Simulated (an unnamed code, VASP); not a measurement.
MgTe in VASP and in the unnamed code

```xyz
4
Lattice="4.5161 0.0000 0.0000 -2.2580 3.9110 0.0000 0.0000 0.0000 7.3358" Properties=species:S:1:pos:R:3 pbc="T T T"
Mg    0.0000    2.6074   -0.0033
Mg    2.2580    1.3037    3.6646
Te    0.0000    2.6074    2.7616
Te    2.2580    1.3037    6.4295
```

Alike in both runs: task single point; functional HSE06; k mesh 6 × 6 × 2; no spin polarisation.

```csv
,VASP,unnamed code
version,VASP 6.6.1,unnamed code
potentials or method,"VASP PAW PBE potentials, release 64 (Mg, Te)","scalar-relativistic, plane waves, PAW"
plane-wave cutoff (eV),520,420
occupations,"gaussian, width 0.01 eV",fixed
valence electrons in the cell,16,52
```

|  | VASP | unnamed code | unnamed code less VASP |
| --- | --- | --- | --- |
| gap on the k mesh at the Fermi level (eV) | 3.40 | 3.52 | +0.115 |
| least direct gap on the mesh (eV) | 3.40 | 3.52 | +0.115 |

VASP's potentials hold 16 valence electrons a cell and the unnamed code's 52, so a difference there can come from the potentials and not from the codes.

The k mesh is coarse, so the values compare programs but aren't converged. Neither program's run includes spin-orbit coupling.

How long it took:

|  | VASP | unnamed code |
| --- | --- | --- |
| wall time | not given | 49 s |
| run on | 1 core | 4 threads |
| processor | Intel Xeon 8259CL | Arm Neoverse V1 |
| launch command | `mpirun -np 1 vasp_std > vasp.out` | `dft run input.yaml --threads 4 --pin off --max-ram 10240MiB --backend cpu --events-out ev --progress --plain --runs-dir out` |

Each run was timed once on a host shared with other jobs, which can slow it. A run may also have computed things that aren't shown. The unnamed code was a development build.
